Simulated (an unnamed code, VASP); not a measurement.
## Two plane-wave programs on BaTiO3

The input POSCAR:

```
BaTiO3
1.0
    3.9951440239      0.0000000000      0.0000000000
    0.0000000000      2.8424767275      2.8480072467
    0.0000000000     -2.8424767275      2.8480072467
Ba Ti O
1 1 3
Direct
    0.0000000000      0.0570745066      0.0570745066
    0.5000000000      0.5135753574      0.5135753574
    0.0000000000      0.4947134011      0.4947134011
    0.5000000000      0.4954342955      0.9880908446
    0.5000000000      0.9880908446      0.4954342955
```

The input INCAR.step1:

```
SYSTEM = BaTiO3
PREC = Accurate
ENCUT = 520
ISMEAR = 0
SIGMA = 0.05
LREAL = .False.
LASPH = .True.
NELM = 150
LMAXMIX = 4
LDAU = .True.
LDAUTYPE = 2
LDAUL = -1 2 -1
LDAUU = 0 4 0
LDAUJ = 0 0 0
NBANDS = 28
GGA = PE
ALGO = Normal
EDIFF = 1E-4
LWAVE = .True.
LCHARG = .False.
```

Contents of INCAR.step2:

```
SYSTEM = BaTiO3
PREC = Accurate
ENCUT = 520
EDIFF = 1E-7
ISMEAR = 0
SIGMA = 0.05
LREAL = .False.
LASPH = .True.
NELM = 150
ALGO = Normal
ISIF = 2
LWAVE = .False.
LCHARG = .True.
LMAXMIX = 4
LDAU = .True.
LDAUTYPE = 2
LDAUL = -1 2 -1
LDAUU = 0 4 0
LDAUJ = 0 0 0
LDAUPRINT = 1
METAGGA = R2SCAN
LMIXTAU = .True.
LELF = .True.
LVHAR = .True.
NBANDS = 28
ISTART = 1
```

Contents of KPOINTS:

```
regular mesh
0
Gamma
  6 6 6
  0 0 0
```

Input for the unnamed code:

```yaml
crystal:
  lattice:
    - [3.9951440239, 0.0, 0.0]
    - [0.0, 2.8424767275, 2.8480072467]
    - [0.0, -2.8424767275, 2.8480072467]
  atoms:
    - { symbol: Ba, position: [0.0, 0.0570745066, 0.0570745066] }
    - { symbol: Ti, position: [0.5, 0.5135753574, 0.5135753574] }
    - { symbol: O, position: [0.0, 0.4947134011, 0.4947134011] }
    - { symbol: O, position: [0.5, 0.4954342955, 0.9880908446] }
    - { symbol: O, position: [0.5, 0.9880908446, 0.4954342955] }
basis:
  ecutwfc: 500
kpoints:
  mp_grid: { grid: [6, 6, 6] }
hamiltonian:
  xc: r2scan
  hubbard: { sites: [{ species: Ti, l: d, u_eff: 4.0 }] }
scf:
  occupations: { method: gaussian, width: 0.05 }
output:
  forces: true
  stress: true
  eigenvalues: true
```

Change from the starting cell: all Ba atoms moved +0.300 Å, as atom 1 along Cartesian [0 0 1].

Alike in both runs: task single point; functional r2SCAN; k mesh 6 × 6 × 6; occupations gaussian, width 0.05 eV; no spin polarisation; Hubbard terms Ti d U = 4.0 eV.

```csv
,VASP,unnamed code
version,VASP 6.6.1,unnamed code
potentials or method,"VASP PAW PBE potentials, release 64 (Ba_sv, Ti_sv, O)","scalar-relativistic, plane waves, PAW"
plane-wave cutoff (eV),520,500
valence electrons in the cell,40,40
```

```csv
,VASP,unnamed code,unnamed code less VASP
gap on the k mesh at the Fermi level (eV),2.89,2.84,-0.053
least direct gap on the mesh (eV),3.22,3.16,-0.058
pressure (GPa),7.3,3.1,-4.15
"traceless stress, the component that is largest in VASP (GPa)",3.03,2.73,-0.297
rms of the force components (eV/Å),0.764,0.698,-0.0654
```

VASP's potentials were made for PBE, not for r2SCAN. The programs project onto different local orbitals, so the same U acts differently, and such runs can settle in different states. Atom by atom the forces differ by 0.203 eV/Å (rms over components).

Spin-orbit coupling is off throughout.

Time and hardware:

|  | unnamed code | VASP |
| --- | --- | --- |
| wall time | 57 s | not given |
| run on | 1 thread | 1 core |
| processor | Intel Xeon at 2.5 GHz (Skylake/Cascade Lake) | AMD EPYC 9755 |
| launch command | `dft run input.yaml --threads 1 --pin off --max-ram 2560MiB --backend cpu --events-out ev --progress --plain --runs-dir out` | `mpirun -np 1 vasp_std > vasp.out` |

Each time is that of a single run on a shared host, so it is rough. A time includes anything else that the run computed. The unnamed code was a development build. These times show the scale of the cost.
